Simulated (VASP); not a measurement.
# ZrS (zincblende type) (F-43m) in VASP: single point with PBE

Aim: the single point of ZrS (zincblende type) with PBE.

Everything below comes from runs of VASP 6.6.1. Logs are shortened: lines on timing, memory, paths and dates and some standing lists are left out, and cuts for length are marked.

## (1) The cell of the first run

Symmetry: F-43m, No. 216, cubic system. The conventional cell has a = 4.235 Å, b = 4.235 Å, c = 4.235 Å, α = 90.00°, β = 90.00°, γ = 90.00°. Zr (site symmetry -43m) has 4 S at 1.83 Å within 2.4 Å. Within 2.4 Å of S (site symmetry -43m) lie 4 Zr at 1.83 Å.

## (2) Single point, PBE (9.49 Å³/atom)

File POSCAR:

```
ZrS
1.0
    0.0000000000      2.1174094804      2.1174094804
    2.1174094804      0.0000000000      2.1174094804
    2.1174094804      2.1174094804      0.0000000000
Zr S
1 1
Direct
    0.0000000000      0.0000000000      0.0000000000
    0.2500000000      0.2500000000      0.2500000000
```

File INCAR.step1:

```
SYSTEM = ZrS
  ALGO = Normal
  EDIFF = 1E-6
  ENCUT = 400
  GGA = PE
  GGA_COMPAT = .False.
  ISIF = 2
  ISMEAR = -1
  LASPH = .True.
  LCHARG = .True.
  LMAXMIX = 4
  LORBIT = 11
  LREAL = .False.
  LWAVE = .False.
  NBANDS = 16
  NEDOS = 2001
  NELM = 120
  PREC = Accurate
  SIGMA = 0.05
```

File KPOINTS.step1:

```
k-points
0
Gamma
  13 13 13
  0 0 0
```

File INCAR.step2:

```
SYSTEM = ZrS
  ALGO = Normal
  EDIFF = 1E-6
  ENCUT = 400
  GGA = PE
  GGA_COMPAT = .False.
  ICHARG = 11
  ISIF = 2
  ISMEAR = -5
  LASPH = .True.
  LCHARG = .False.
  LMAXMIX = 4
  LORBIT = 10
  LREAL = .False.
  LWAVE = .False.
  NEDOS = 2001
  NELM = 120
  PREC = Accurate
  SIGMA = 0.05
```

File KPOINTS.step2:

```
k-points
0
Gamma
  20 20 20
  0 0 0
```

Potentials or basis: VASP PAW PBE potentials, release 64 (Zr_sv, S).

On the command line:

```bash
cat potpaw_PBE.64/Zr_sv/POTCAR potpaw_PBE.64/S/POTCAR > POTCAR
cp INCAR.step1 INCAR
cp KPOINTS.step1 KPOINTS
mpirun -np 1 vasp_std > vasp.out
cp INCAR.step2 INCAR
cp KPOINTS.step2 KPOINTS
mpirun -np 1 vasp_std > vasp.out
```

OUTCAR:

```text
SYSTEM = ZrS
   EDIFF = 1E-6
   ENCUT = 400
   GGA = PE
   ICHARG = 11
   ISIF = 2
   ISMEAR = -5
   LASPH = .True.
   LORBIT = 10
   LREAL = .False.
   NELM = 120
   PREC = Accurate

 ion  position               nearest neighbor table
   1  0.000  0.000  0.000-   2 1.83   2 1.83   2 1.83   2 1.83
   2  0.250  0.250  0.250-   1 1.83   1 1.83   1 1.83   1 1.83

  LATTYP: Found a face centered cubic cell.
 ALAT       =     4.2348189608

  Lattice vectors:

 A1 = (   0.0000000000,   2.1174094804,   2.1174094804)
 A2 = (   2.1174094804,   0.0000000000,   2.1174094804)
 A3 = (   2.1174094804,   2.1174094804,   0.0000000000)

Analysis of symmetry for initial positions (statically):
=====================================================================
 Subroutine PRICEL returns:
 Original cell was already a primitive cell.

 Routine SETGRP: Setting up the symmetry group for a
 face centered cubic supercell.

 Subroutine GETGRP returns: Found 24 space group operations
 (whereof 24 operations were pure point group operations)
 out of a pool of 48 trial point group operations.

The static configuration has the point symmetry T_d .

Analysis of symmetry for dynamics (positions and initial velocities):
=====================================================================
 Subroutine PRICEL returns:
 Original cell was already a primitive cell.

 Routine SETGRP: Setting up the symmetry group for a
 face centered cubic supercell.

 Subroutine GETGRP returns: Found 24 space group operations
 (whereof 24 operations were pure point group operations)
 out of a pool of 48 trial point group operations.

The dynamic configuration has the point symmetry T_d .

 Subroutine INISYM returns: Found 24 space group operations
 (whereof 24 operations are pure point group operations),
 and found     1 'primitive' translations

----------------------------------------------------------------------------------------

                                     Primitive cell

  volume of cell :      18.9865

  direct lattice vectors                    reciprocal lattice vectors
     0.000000000  2.117409480  2.117409480    -0.236137603  0.236137603  0.236137603
     2.117409480  0.000000000  2.117409480     0.236137603 -0.236137603  0.236137603
     2.117409480  2.117409480  0.000000000     0.236137603  0.236137603 -0.236137603

  length of vectors
     2.994469204  2.994469204  2.994469204     0.409002327  0.409002327  0.409002327

  position of ions in fractional coordinates (direct lattice)
     0.000000000  0.000000000  0.000000000
     0.250000000  0.250000000  0.250000000

  ion indices of the primitive-cell ions
   primitive index   ion index
                 1           1
                 2           2

----------------------------------------------------------------------------------------

 KPOINTS: k-points

Automatic generation of k-mesh.
 Grid dimensions read from file:
 generate k-points for:   20   20   20

 Generating k-lattice:

  Cartesian coordinates                     Fractional coordinates (reciprocal lattice)
    -0.011806880  0.011806880  0.011806880     0.050000000  0.000000000  0.000000000
     0.011806880 -0.011806880  0.011806880     0.000000000  0.050000000  0.000000000
     0.011806880  0.011806880 -0.011806880     0.000000000  0.000000000  0.050000000

  Length of vectors
     0.020450116  0.020450116  0.020450116

  Shift w.r.t. Gamma in fractional coordinates (k-lattice)
     0.000000000  0.000000000  0.000000000

 TETIRR: Found   1093 inequivalent tetrahedra from    48000

 Subroutine IBZKPT returns following result:
 ===========================================

 Found    256 irreducible k-points:

 Following reciprocal coordinates:
            Coordinates               Weight
  0.000000  0.000000  0.000000      1.000000
  0.050000  0.000000  0.000000      8.000000
  0.100000  0.000000  0.000000      8.000000
  0.150000  0.000000  0.000000      8.000000
  0.200000  0.000000  0.000000      8.000000
  0.250000  0.000000  0.000000      8.000000
[... 16 lines left out ...]
 -0.400000  0.050000  0.000000     24.000000
 -0.350000  0.050000  0.000000     24.000000
 [... further k-points ...]
   k-points           NKPTS =    256   k-points in BZ     NKDIM =    256   number of bands    NBANDS=     13
   number of dos      NEDOS =   2001   number of ions     NIONS =      2
   total plane-waves  NPLWV =   8000
   dimension x,y,z NGX =    20 NGY =   20 NGZ =   20
   dimension x,y,z NGXF=    40 NGYF=   40 NGZF=   40
   ions per type =               1   1
   NGX,Y,Z   is equivalent  to a cutoff of  11.10, 11.10, 11.10 a.u.
   NGXF,Y,Z  is equivalent  to a cutoff of  22.21, 22.21, 22.21 a.u.
 SYSTEM =  ZrS
   PREC   = accura    normal or accurate (medium, high low for compatibility)
   ISTART =      0    job   : 0-new  1-cont  2-samecut
   ICHARG =     11    charge: 1-file 2-atom 10-const
   ISPIN  =      1    spin polarized calculation?
   LNONCOLLINEAR =      F non collinear calculations
   LSORBIT =      F    spin-orbit coupling
   LASPH  =      T    aspherical Exc in radial PAW
   ENCUT  =  400.0 eV  29.40 Ry    5.42 a.u.   4.88  4.88  4.88*2*pi/ulx,y,z
   NELM   =    120;   NELMIN=  2; NELMDL=  0     # of ELM steps
   EDIFF  = 0.1E-05   stopping-criterion for ELM
   LREAL  =      F    real-space projection
   EDIFFG = 0.1E-04   stopping-criterion for IOM
   NSW    =      0    number of steps for IOM
   IBRION =     -1    ionic relax: 0-MD 1-quasi-New 2-CG
   NFREE  =      0    steps in history (QN), initial steepest desc. (CG)
   ISIF   =      2    stress and relaxation
   ISYM   =      2    0-nonsym 1-usesym 2-fastsym
   POTIM  = 0.5000    time-step for ionic-motion
   TEBEG  =    0.0;   TEEND  =   0.0 temperature during run
   PSTRESS=    0.0 pullay stress
   NELECT =      18.0000    total number of electrons
   NUPDOWN=      -1.0000    fix difference up-down
   EMIN   =  10.00;   EMAX   =-10.00  energy-range for DOS
   EFERMI =   0.00;   METHOD = LEGACY
   ISMEAR =    -5;   SIGMA  =   0.05  broadening in eV -4-tet -1-fermi 0-gaus
   EFERMI_NEDOS =   21; number of points for ismear=-14 and -15
   IALGO  =     38    algorithm
   IMIX   =      4    mixing-type and parameters
     AMIX     =   0.40;   BMIX     =  1.00
     AMIX_MAG =   1.60;   BMIX_MAG =  1.00
  volume/ion in A,a.u.               =       9.49        64.06
  Fermi-wavevector in a.u.,A,eV,Ry     =   1.608240  3.039133 35.190589  2.586435
  Thomas-Fermi vector in A             =   2.704141
   LORBIT       =     10    0 simple, 1 ext, 2 COOP (PROOUT), +10 PAW based schemes
   GGA     = PE    functional components
   LHFCALC =     F    Hartree Fock is set to
   AEXX    =    0.0000 exact exchange contribution
   IVDW    =     0    specifies the selected vdW correction
   LEPSILON=     F    determine dielectric tensor
   LRPA    =     F    only Hartree local field effects (RPA)
 non-spin polarized calculation
 Fermi weights with tetrahedron method with Bloechl corrections
  energy-cutoff  :      400.00
  volume of cell :       18.99
 maximum number of plane-waves:       360

 number of electron      18.0000001 magnetization

 Free energy of the ion-electron system (eV)
  ---------------------------------------------------
  ext. energy  EPLUGINS =         0.00000000
  ---------------------------------------------------
  free energy    TOTEN  =         5.35505556 eV

  energy without entropy =        5.35505556  energy(sigma->0) =        5.35505556

 E-fermi :  19.1643     XC(G=0): -14.4297

 val. band max:       19.2988411440   @ k =   0.3500   0.0000   0.0000
 cond. band min:      19.1392636693   @ k =   0.3000   0.0500   0.0000
 fundamental gap:     -0.1595774746
 Fermi energy:        19.1643321572

 k-point     1 :       0.0000    0.0000    0.0000
  band No.  band energies     occupation
      1     -29.5842      2.00000
      2      -7.3971      2.00000
      3      -7.3971      2.00000
      4      -7.3971      2.00000
      5       3.7077      2.00000
      6      10.8365      2.00000
      7      10.8365      2.00000
      8      10.8365      2.00000
      9      18.7878      2.00000
     10      18.7878      2.00000
     11      22.7902      0.00000
     12      26.8258      0.00000
     13      26.8258      0.00000

 k-point     2 :       0.0500    0.0000    0.0000
  band No.  band energies     occupation
      1     -29.5713      2.00000
      2      -7.5073      2.00000
      3      -7.4086      2.00000
      4      -7.4086      2.00000
      5       3.8289      2.00000
      6      10.8243      2.00000
      7      10.8868      2.00000
      8      10.8868      2.00000
      9      18.7095      2.00000
     10      18.7095      2.00000
     11      22.9542      0.00000
     12      26.7001      0.00000
     13      27.0462      0.00000

 k-point     3 :       0.1000    0.0000    0.0000
  band No.  band energies     occupation
      1     -29.5335      2.00000
      2      -7.8141      2.00000
      3      -7.4413      2.00000
      4      -7.4413      2.00000
      5       4.1574      2.00000
      6      10.8146      2.00000
      7      11.0293      2.00000
      8      11.0293      2.00000
      9      18.5196      2.00000
     10      18.5196      2.00000
     11      23.3976      0.00000
     12      26.4081      0.00000
     13      27.6592      0.00000
[... 305 lines left out ...]
 k-point    23 :      -0.4000    0.0500    0.0000
  band No.  band energies     occupation
      1     -29.0539      2.00000
      2     -10.6197      2.00000
      3      -7.8935      2.00000
      4      -7.7966      2.00000
      5       5.7470      2.00000
      6      11.9510      2.00000
      7      12.0118      2.00000
      8      14.2148      2.00000
      9      19.8357     -0.12903
     10      21.1026      0.00000
     11      22.7449      0.00000
     12      25.1356      0.00000
     13      26.3339      0.00000

 k-point    24 :      -0.3500    0.0500    0.0000
  band No.  band energies     occupation
      1     -29.1119      2.00000
      2     -10.3412      2.00000
      3      -7.8622      2.00000
      4      -7.7441      2.00000
      5       5.7428      2.00000
      6      11.9468      2.00000
      7      11.9669      2.00000
      8      13.4036      2.00000
      9      18.9494      1.62389
     10      20.2603      0.00000
     11      23.0642      0.00000
     12      26.1997      0.00000
     13      27.6930      0.00000

 [... further k-points ...]
[... 5 lines left out ...]
  --------------------------------------------------------------------------------------
  -------------------------------------------------------------------------------------
  Total       53.5734405     53.5734405     53.5734405      0.0000000      0.0000000      0.0000000
  in kB     4520.8028133   4520.8028133   4520.8028133      0.0000000      0.0000000      0.0000000
  external PRESSURE =    4520.8028133 kB  Pullay stress =       0.0000000 kB

 VOLUME and BASIS-vectors are now :
 -----------------------------------------------------------------------------
  energy-cutoff  :      400.00
  volume of cell :       18.99
      direct lattice vectors                 reciprocal lattice vectors
     0.000000000  2.117409480  2.117409480    -0.236137603  0.236137603  0.236137603
     2.117409480  0.000000000  2.117409480     0.236137603 -0.236137603  0.236137603
     2.117409480  2.117409480  0.000000000     0.236137603  0.236137603 -0.236137603

 POSITION                                       TOTAL-FORCE (eV/Angst)
 -----------------------------------------------------------------------------------
      0.00000      0.00000      0.00000         0.000000      0.000000      0.000000
      1.05870      1.05870      1.05870        -0.000000     -0.000000     -0.000000
 -----------------------------------------------------------------------------------
    total drift:                               -0.000001     -0.000001     -0.000001

  FREE ENERGIE OF THE ION-ELECTRON SYSTEM (eV)
  ---------------------------------------------------
  free  energy   TOTEN  =         5.3550555632 eV

  energy  without entropy=        5.3550555632  energy(sigma->0) =        5.35505556

 total charge

# of ion       s       p       d       tot
------------------------------------------
    1        2.402   6.229   4.272  12.903
    2        1.486   2.911   0.000   4.397
--------------------------------------------------
tot          3.889   9.140   4.272  17.300
```

Wall time 34 s (1 thread of Intel Xeon 8481C, shared host); peak memory 0.16 GiB.

What came out:

```
Valence electrons inside the program's atomic spheres : Zr 12.90; S 4.40
```
